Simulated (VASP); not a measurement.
# WS2 in VASP: single point with PBE+D3(BJ)

Aim: the single point of WS2 with PBE+D3(BJ).

All numbers are computed with VASP 6.6.1; they aren't measurements. Logs are shortened: lines on timing, memory, paths and dates and some standing lists are left out, and cuts for length are marked.

## 1. The cell of the first run

The cell holds a slab with vacuum, 3 atoms: a = 3.161 Å, b = 3.161 Å, c = 21.119 Å, α = 90.00°, β = 90.00°, γ = 120.00°.

## 2. Single point, PBE+D3(BJ)

INCAR

```
SYSTEM = WS2
PREC = Accurate ; ENCUT = 400
EDIFF = 1E-6 ; ISMEAR = 0
SIGMA = 0.05 ; LREAL = .FALSE.
LASPH = .TRUE. ; NELM = 120
ALGO = Normal ; ISIF = 2
LWAVE = .FALSE. ; LCHARG = .FALSE.
LDIPOL = .TRUE. ; IDIPOL = 3
DIPOL = 0.5 0.5 0.500 ; GGA = PE
IVDW = 12 ; NBANDS = 20
GGA_COMPAT = .FALSE. ; NELMDL = -8
```

KPOINTS

```
Automatic mesh
0
G
  12 12 1
  0 0 0
```

POSCAR

```
WS2
1.0
    3.1606996083      0.0000000000      0.0000000000
   -1.5803498041      2.7372461545      0.0000000000
    0.0000000000      0.0000000000     21.1189237369
S W
2 1
Direct
    0.6666666667      0.3333333333      0.4253896020
    0.6666666667      0.3333333333      0.5746103867
    0.3333333333      0.6666666667      0.5000000113
```

Potentials or basis: VASP PAW PBE potentials, release 64 (S, W_sv).

The run is started by

```console
$ cat potpaw_PBE.64/S/POTCAR potpaw_PBE.64/W_sv/POTCAR > POTCAR
$ mpirun -np 1 vasp_std > vasp.out
```

OUTCAR:

```text
SYSTEM = WS2
   PREC = Accurate
   ENCUT = 400
   EDIFF = 1E-6
   ISMEAR = 0
   LREAL = .FALSE.
   LASPH = .TRUE.
   NELM = 120
   ISIF = 2
   GGA = PE
   IVDW = 12
   NELMDL = -8
 IVDW          = 12

 ion  position               nearest neighbor table
   1  0.667  0.333  0.425-   3 2.41   3 2.41   3 2.41
   2  0.667  0.333  0.575-   3 2.41   3 2.41   3 2.41
   3  0.333  0.667  0.500-   2 2.41   2 2.41   2 2.41   1 2.41   1 2.41   1 2.41

  LATTYP: Found a hexagonal cell.
 ALAT       =     3.1606996083
 C/A-ratio  =     6.6817244136

  Lattice vectors:

 A1 = (   3.1606996083,   0.0000000000,   0.0000000000)
 A2 = (  -1.5803498041,   2.7372461545,   0.0000000000)
 A3 = (   0.0000000000,   0.0000000000,  21.1189237369)

Analysis of symmetry for initial positions (statically):
=====================================================================
 Subroutine PRICEL returns:
 Original cell was already a primitive cell.

 Routine SETGRP: Setting up the symmetry group for a
 hexagonal supercell.

 Subroutine GETGRP returns: Found 12 space group operations
 (whereof 12 operations were pure point group operations)
 out of a pool of 24 trial point group operations.

The static configuration has the point symmetry D_3h.

Analysis of symmetry for dynamics (positions and initial velocities):
=====================================================================
 Subroutine PRICEL returns:
 Original cell was already a primitive cell.

 Routine SETGRP: Setting up the symmetry group for a
 hexagonal supercell.

 Subroutine GETGRP returns: Found 12 space group operations
 (whereof 12 operations were pure point group operations)
 out of a pool of 24 trial point group operations.

The dynamic configuration has the point symmetry D_3h.

 Subroutine INISYM returns: Found 12 space group operations
 (whereof 12 operations are pure point group operations),
 and found     1 'primitive' translations

----------------------------------------------------------------------------------------

                                     Primitive cell

  volume of cell :     182.7128

  direct lattice vectors                    reciprocal lattice vectors
     3.160699608  0.000000000  0.000000000     0.316385650  0.182665340  0.000000000
    -1.580349804  2.737246155  0.000000000     0.000000000  0.365330680  0.000000000
     0.000000000  0.000000000 21.118923737     0.000000000  0.000000000  0.047350898

[... 82 lines left out ...]
   NSW    =      0    number of steps for IOM
   IBRION =     -1    ionic relax: 0-MD 1-quasi-New 2-CG
   NFREE  =      0    steps in history (QN), initial steepest desc. (CG)
   ISIF   =      2    stress and relaxation
   ISYM   =      2    0-nonsym 1-usesym 2-fastsym
   POTIM  = 0.5000    time-step for ionic-motion
   TEBEG  =    0.0;   TEEND  =   0.0 temperature during run
   PSTRESS=    0.0 pullay stress
   NELECT =      26.0000    total number of electrons
   NUPDOWN=      -1.0000    fix difference up-down
   EMIN   =  10.00;   EMAX   =-10.00  energy-range for DOS
   EFERMI =   0.00;   METHOD = LEGACY
   ISMEAR =     0;   SIGMA  =   0.05  broadening in eV -4-tet -1-fermi 0-gaus
   EFERMI_NEDOS =   21; number of points for ismear=-14 and -15
   IALGO  =     38    algorithm
   IMIX   =      4    mixing-type and parameters
     AMIX     =   0.40;   BMIX     =  1.00
     AMIX_MAG =   1.60;   BMIX_MAG =  1.00
  volume/ion in A,a.u.               =      60.90       411.00
  Fermi-wavevector in a.u.,A,eV,Ry     =   0.854692  1.615134  9.939035  0.730498
  Thomas-Fermi vector in A             =   1.971327
   LORBIT       =      0    0 simple, 1 ext, 2 COOP (PROOUT), +10 PAW based schemes
   GGA     = PE    functional components
   LHFCALC =     F    Hartree Fock is set to
   AEXX    =    0.0000 exact exchange contribution
   IVDW    =    12    specifies the selected vdW correction
   LEPSILON=     F    determine dielectric tensor
   LRPA    =     F    only Hartree local field effects (RPA)
 non-spin polarized calculation
 Gauss-broadening in eV      SIGMA  =   0.05
  energy-cutoff  :      400.00
  volume of cell :      182.71
 maximum number of plane-waves:      3341
 NGX is ok and might be reduce to    24

 number of electron      25.9999995 magnetization

 dipolmoment           0.000000      0.000000     -0.000001 electrons x Angstroem

 Free energy of the ion-electron system (eV)
  ---------------------------------------------------
  ext. energy  EPLUGINS =         0.00000000
  ---------------------------------------------------
  free energy    TOTEN  =       -23.66581968 eV

  energy without entropy =      -23.66581968  energy(sigma->0) =      -23.66581968

 E-fermi :  -1.6127     XC(G=0):  -3.6976

 val. band max:       -2.0128649809   @ k =   0.3333   0.3333   0.0000
 cond. band min:      -0.0950306436   @ k =   0.3333   0.3333   0.0000
 fundamental gap:      1.9178343374
 Fermi energy:        -1.6127459136

 k-point     1 :       0.0000    0.0000    0.0000
  band No.  band energies     occupation
      1     -76.0224      2.00000
      2     -40.2719      2.00000
      3     -40.0995      2.00000
      4     -40.0995      2.00000
      5     -16.8321      2.00000
      6     -15.2079      2.00000
[... 426 lines left out ...]
     19       5.1412      0.00000
     20       7.3225      0.00000

------------------------ aborting loop because EDIFF is reached ----------------------------------------

 vacuum level on the upper side and lower side of the slab       (xc-potential included)        -0.219        -0.219

 Edisp (eV)   -0.92996

 E8    (eV) :    -0.4181

  FORCE on cell =-STRESS in cart. coord.  units (eV):
  Direction    XX          YY          ZZ          XY          YZ          ZX
  --------------------------------------------------------------------------------------
  -------------------------------------------------------------------------------------
  Total      -0.05118    -0.05118    -0.02370    -0.00000     0.00000     0.00000
  in kB      -0.44882    -0.44882    -0.20779    -0.00000     0.00000     0.00000
  external pressure =       -0.37 kB  Pullay stress =        0.00 kB

 VOLUME and BASIS-vectors are now :
 -----------------------------------------------------------------------------
  energy-cutoff  :      400.00
  volume of cell :      182.71
      direct lattice vectors                 reciprocal lattice vectors
     3.160699608  0.000000000  0.000000000     0.316385650  0.182665340  0.000000000
    -1.580349804  2.737246155  0.000000000     0.000000000  0.365330680  0.000000000
     0.000000000  0.000000000 21.118923737     0.000000000  0.000000000  0.047350898

 POSITION                                       TOTAL-FORCE (eV/Angst)
 -----------------------------------------------------------------------------------
      1.58035      0.91242      8.98377         0.000000     -0.000000     -0.002652
      1.58035      0.91242     12.13515         0.000000      0.000000      0.002652
     -0.00000      1.82483     10.55946        -0.000000      0.000000      0.000000
 -----------------------------------------------------------------------------------
    total drift:                                0.000000     -0.000000     -0.000323

  FREE ENERGIE OF THE ION-ELECTRON SYSTEM (eV)
  ---------------------------------------------------
  free  energy   TOTEN  =       -24.5957783343 eV

  energy  without entropy=      -24.5957783343  energy(sigma->0) =      -24.59577833

 vacuum level on the upper side and lower side of the slab         3.459         3.459
```

OSZICAR:

```text
N       E                     dE             d eps       ncg     rms          rms(c)
DAV:   1     0.161656265643E+03    0.16166E+03   -0.12399E+04   912   0.860E+02
DAV:   2    -0.114069711909E+02   -0.17306E+03   -0.16815E+03  1020   0.227E+02
DAV:   3    -0.248102082408E+02   -0.13403E+02   -0.13313E+02  1028   0.622E+01
[... 17 lines left out ...]
DAV:  21    -0.236658136031E+02   -0.15985E-04   -0.87589E-07   804   0.393E-03    0.910E-03
DAV:  22    -0.236658161987E+02   -0.25956E-05   -0.14711E-07   712   0.191E-03    0.629E-03
DAV:  23    -0.236658178998E+02   -0.17011E-05   -0.64405E-08   584   0.121E-03    0.122E-03
DAV:  24    -0.236658194358E+02   -0.15360E-05   -0.12990E-07   696   0.146E-03    0.346E-03
DAV:  25    -0.236658196831E+02   -0.24723E-06   -0.18816E-08   556   0.777E-04
   1 F= -.24595778E+02 E0= -.24595778E+02  d E =-.604875E-31
```

stdout:

```text
POSCAR found type information on POSCAR S W
 POSCAR found :  2 types and       3 ions
 scaLAPACK will be used
 LDA part: xc-table for (Slater+PW92), standard interpolation
 POSCAR, INCAR and KPOINTS ok, starting setup
 FFT: planning ... GRIDC
 FFT: planning ... GRID_SOFT
 FFT: planning ... GRID
 WAVECAR not read
 entering main loop
```

Wall time 99 s (1 thread of Intel Xeon (Emerald Rapids), shared host); peak memory 0.28 GiB.

What came out:

| Quantity | Value |
| --- | --- |
| Free energy | -24.5958 eV |
| Band gap on the k mesh | 1.92 eV |
| Dispersion energy per atom | -0.310 eV |

Forces in eV/Å, atoms in the order of the input:
```
S    0.000  0.000 -0.003
S    0.000  0.000  0.003
W    0.000  0.000  0.000
```

Caveat: spin-orbit coupling is left out, which moves the levels of the heavy elements.
